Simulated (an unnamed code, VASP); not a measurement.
## ZnO in VASP and in the unnamed code

File INCAR:

```
SYSTEM = ZnO
  PREC = Accurate
  ENCUT = 520
  EDIFF = 1E-7
  ISMEAR = 0
  SIGMA = 0.05
  LREAL = .False.
  LASPH = .True.
  NELM = 100
  ALGO = Normal
  ISIF = 2
  LWAVE = .False.
  LCHARG = .False.
  GGA = CA
  NBANDS = 26
```

Contents of KPOINTS:

```
Automatic mesh
0
Gamma
  12 12 6
  0 0 0
```

Contents of POSCAR:

```
ZnO
1.0
    3.1457972038      0.0000000000      0.0000000000
   -1.5728986019      2.7243402936      0.0000000000
    0.0000000000      0.0000000000      5.2896579982
Zn O
2 2
Direct
    0.3333333333      0.6666666667      0.0018514197
    0.6666666667      0.3333333333      0.5018514197
    0.3333333333      0.6666666667      0.4028559245
    0.6666666667      0.3333333333      0.9028559245
```

Input for the unnamed code:

```yaml
crystal:
  lattice:
    - [3.1457972038, 0.0, 0.0]
    - [-1.5728986019, 2.7243402936, 0.0]
    - [0.0, 0.0, 5.2896579982]
  atoms:
    - { symbol: Zn, position: [0.3333333333, 0.6666666667, 0.0018514197] }
    - { symbol: Zn, position: [0.6666666667, 0.3333333333, 0.5018514197] }
    - { symbol: O, position: [0.3333333333, 0.6666666667, 0.4028559245] }
    - { symbol: O, position: [0.6666666667, 0.3333333333, 0.9028559245] }
basis:
  ecutwfc: 520.0
kpoints:
  mp_grid: { grid: [12, 12, 6] }
hamiltonian:
  xc: lda
  pseudopotentials: { kind: paw, paw: { folder: soft_1 } }
scf:
  occupations: { method: gaussian, width: 0.05 }
output:
  forces: true
  stress: true
  eigenvalues: true
```

Alike in both runs: task single point; functional LDA; k mesh 12 × 12 × 6; occupations gaussian, width 0.05 eV; no spin polarisation.

|  | VASP | unnamed code |
| --- | --- | --- |
| version | VASP 6.6.1 | unnamed code |
| potentials or method | VASP PAW LDA potentials, release 64 (Zn, O), cutoff 520 eV | scalar-relativistic, plane waves, PAW |
| valence electrons in the cell | 36 | 36 |

```tsv
	VASP	unnamed code	unnamed code less VASP
gap on the k mesh at the Fermi level (eV)	0.77	0.76	-0.015
least direct gap on the mesh (eV)	0.77	0.76	-0.015
pressure (GPa)	4.4	2.9	-1.41
traceless stress, the component that is largest in VASP (GPa)	-12.14	-11.43	+0.705
rms of the force components (eV/Å)	0.458	0.432	-0.0265
```

LDA's correlation is that of Perdew and Zunger in VASP and of Perdew and Wang (1992) in the unnamed code. Atom by atom the forces differ by 0.026 eV/Å (rms over components).

Time and hardware:

|  | VASP | unnamed code |
| --- | --- | --- |
| wall time | not given | 22 s |
| run on | 1 core | 1 thread |
| processor | AMD EPYC 9R14 (Zen 4) | Arm Neoverse N1 |
| launch command | `mpirun -np 1 vasp_std > vasp.out` | `dft run input.yaml --threads 1 --pin off --max-ram 2048MiB --backend cpu --events-out ev --progress --plain --runs-dir out` |

Each time is that of a single run on a shared host, so it is rough. A run may also have computed things that aren't shown. The unnamed code was a development build.
